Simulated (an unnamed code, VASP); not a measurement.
## Two plane-wave programs on Si2Ni

```
Si Ni
1.0
     3.85123    0.00000    0.00000
    -1.92562    3.33526    0.00000
     0.00000    0.00000   34.43939
Si Ni
14 7
Direct
  0.00000 0.00000 0.20810
  0.33333 0.66667 0.24895
  0.66667 0.33333 0.29557
  0.00000 0.00000 0.34085
  0.33333 0.66667 0.38646
  0.66667 0.33333 0.43157
  0.00000 0.00000 0.47755
  0.33333 0.66667 0.52245
  0.66667 0.33333 0.56843
  0.00000 0.00000 0.61354
  0.33333 0.66667 0.65915
  0.66667 0.33333 0.70443
  0.00000 0.00000 0.75106
  0.33333 0.66667 0.79190
  0.66667 0.33333 0.22848
  0.33333 0.66667 0.31815
  0.00000 0.00000 0.40914
  0.66667 0.33333 0.50000
  0.33333 0.66667 0.59086
  0.00000 0.00000 0.68185
  0.66667 0.33333 0.77152
```

Alike in both runs: functional PBE; k mesh 12 × 12 × 1; occupations methfessel-paxton of order 1, width 0.1 eV; no spin polarisation.

The unnamed code relaxed the structure, and its values are those at the end. VASP's run is a single point on that final structure, the one shown.

```csv
,VASP,unnamed code
version,VASP 6.6.1,unnamed code
potentials or method,"VASP PAW PBE potentials, release 64 (Si, Ni)","scalar-relativistic, plane waves, PAW"
plane-wave cutoff (eV),520,420
valence electrons in the cell,126,182
```

VASP gave:

- gap on the k mesh at the Fermi level (eV): none
- rms of the force components (eV/Å): 0.004

**Question.** What did the unnamed code give for the same quantities?

**Answer.** gap on the k mesh at the Fermi level (eV): none; rms of the force components (eV/Å): 0.002.

A gap of «none» marks a metal or a gap that the smearing closes. With one functional, cell and mesh, what is left measures potentials, basis and numerics. VASP's potentials hold 126 valence electrons a cell and the unnamed code's 182, so a difference there can come from the potentials and not from the codes. The unnamed code's warnings: xc potential rough in thin density.

Cost of the runs:

- unnamed code: 198 s of wall time on 4 threads of an Arm Neoverse V1, started by `dft run input.yaml --threads 4 --pin off --max-ram 11264MiB --backend cpu --events-out ev --progress --plain --runs-dir out`.

Each time is that of a single run on a host shared with other jobs, which can slow it. The unnamed code's time covers its whole relaxation, of 4 steps. The unnamed code was a development build.
